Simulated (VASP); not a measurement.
Wanted: the native input for a VASP 6.6.1 run.

- Task: single point
- Functional: PBE
- Potentials or basis: VASP PAW PBE potentials, release 64 (Ag, Ga_d, Se)
- Cutoff: 400 eV
- k mesh: 3 × 3 × 3
- Occupations: fermi-dirac, width 0.1 eV
- Spin: no spin polarisation
- Dipole correction: no
- Further INCAR settings: ALGO = Normal; EDIFF = 1e-06; NBANDS = 42

The structure of Ga2Ag2Se3 lies in POSCAR:

```
Ga2Ag2Se3
1.0
    0.0000000000      6.0491190000      0.0000002700
    6.0491190000      0.0000000000      0.0000002700
    3.0245597500      3.0245597500     -5.5093267300
Ag Ga Se
2 2 3
Direct
    0.0384745312      0.0975340405      0.0005723089
    0.8073237761      0.3153222136      0.3398072750
    0.4815252056      0.4662403351      0.0669594079
    0.0976234708      0.5204111528      0.6506401494
    0.5234939658      0.0626585946      0.2917587279
    0.7736431218      0.7700520204      0.6816911759
    0.1470106713      0.6549396772      0.2240798698
```

The input as run:

INCAR

```
PREC = Accurate ; ENCUT = 400
EDIFF = 1E-6 ; ISMEAR = -1
SIGMA = 0.1 ; LREAL = False
LASPH = True ; NELM = 120
ALGO = Normal ; ISIF = 2
LWAVE = False ; LCHARG = False
GGA = PE ; NBANDS = 42
GGA_COMPAT = False
```

KPOINTS

```
Automatic mesh
0
Gamma
  3 3 3
```

Potentials or basis: VASP PAW PBE potentials, release 64 (Ag, Ga_d, Se).

Command:

```console
$ cat potpaw_PBE.64/Ag/POTCAR potpaw_PBE.64/Ga_d/POTCAR potpaw_PBE.64/Se/POTCAR > POTCAR
$ mpirun -np 1 vasp_std > vasp.out
```

It gave:

- Pressure: 0.6 GPa
- Largest force: 0.361 eV/Å
- Band gap on the k mesh: 1.37 eV

It took 2 min on 1 thread of Intel Xeon 8481C, with other jobs on the host, peak memory 0.29 GiB.
